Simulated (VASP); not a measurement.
Crystal: Al2O3.

```xyz
5
Lattice="1.5008 0.8665 5.7667 -1.5008 0.8665 5.7667 0.0000 -1.7330 5.7667" Properties=species:S:1:pos:R:3 pbc="T T T"
Al    0.0000    0.0000   13.9623
Al    0.0000    0.0000    5.3066
O     0.0000    0.0000   16.8128
O     0.0000    0.0000    7.2293
O     0.0000    0.0000    3.3475
```

Base run:

- Program: VASP 6.6.1
- Functional: LDA
- Potentials or basis: VASP PAW LDA potentials, release 64 (Al, O)
- Cutoff: 600 eV
- k mesh: 8 × 8 × 8
- Occupations: gaussian, width 0.01 eV
- Spin: no spin polarisation

Its results: band gap on the k mesh 4.22 eV; pressure -3.4 GPa; largest force 0.020 eV/Å.

Q: The run is repeated on the same cell with these changes: functional from LDA to BLYP; potentials or basis from VASP PAW LDA potentials, release 64 (Al, O) to VASP PAW PBE potentials, release 64 (Al, O). What comes out?

A: Band gap on the k mesh 4.58 eV; pressure 11.6 GPa; largest force 0.061 eV/Å.

Caveats: the cell stands under tension (at least some runs); the cell stands under pressure (at least some runs); the PAW data sets were made with another functional, which shifts forces and pressure a little (at least some runs).

A k mesh can miss the band edges.

Wall-clock times with 5 atoms in the input: LDA single point, 6.5 min; BLYP single point, 6.8 min. They ran on one MPI rank of Intel Xeon 8259CL. Launch command: `mpirun -np 1 vasp_std > vasp.out`. Each time covers all that its run computed. The hosts were shared with other jobs, which can slow a run.
